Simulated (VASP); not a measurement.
A run of VASP 6.6.1 is set up as follows.

File INCAR:

```
PREC = Accurate
ENCUT = 600
EDIFF = 1E-6
ISMEAR = 0
SIGMA = 0.02
LREAL = F
LASPH = T
NELM = 120
ALGO = Normal
ISIF = 2
LWAVE = F
LCHARG = F
GGA = PE
NBANDS = 28
GGA_COMPAT = F
```

File KPOINTS:

```
regular mesh
0
Gamma
  8 8 8
```

Contents of POSCAR:

```
BaTiO3
1.0
    4.0193930437      0.0000000000      0.0000000000
    0.0000000000      4.0193930437      0.0000000000
    0.0000000000      0.0000000000      4.0193930437
Ba Ti O
1 1 3
Direct
    0.5000000000      0.5000000000      0.5000000000
    0.0000000000      0.0000000000      0.0000000000
    0.5000000000      0.0000000000      0.0000000000
    0.0000000000      0.5000000000      0.0000000000
    0.0000000000      0.0000000000      0.5000000000
```

Potentials or basis: VASP PAW PBE potentials, release 64 (Ba_sv, Ti_sv, O).

Run with:

```bash
$ cat potpaw_PBE.64/Ba_sv/POTCAR potpaw_PBE.64/Ti_sv/POTCAR potpaw_PBE.64/O/POTCAR > POTCAR
$ mpirun -np 1 vasp_std > vasp.out
```

Question: Estimate the band gap on the k mesh.

Answer: 1.72 eV (least direct gap 1.88 eV).

Question: What does it give for the pressure?

Answer: 1.5 GPa.

Caveat: spin-orbit coupling is left out, which moves the levels of the heavy elements. A k mesh can miss the band edges.

Timing: the PBE single point behind this (5 atoms in its input) took 45 s (wall time) on one MPI rank of Intel Xeon 8481C. The host was shared with other jobs, which can slow a run.
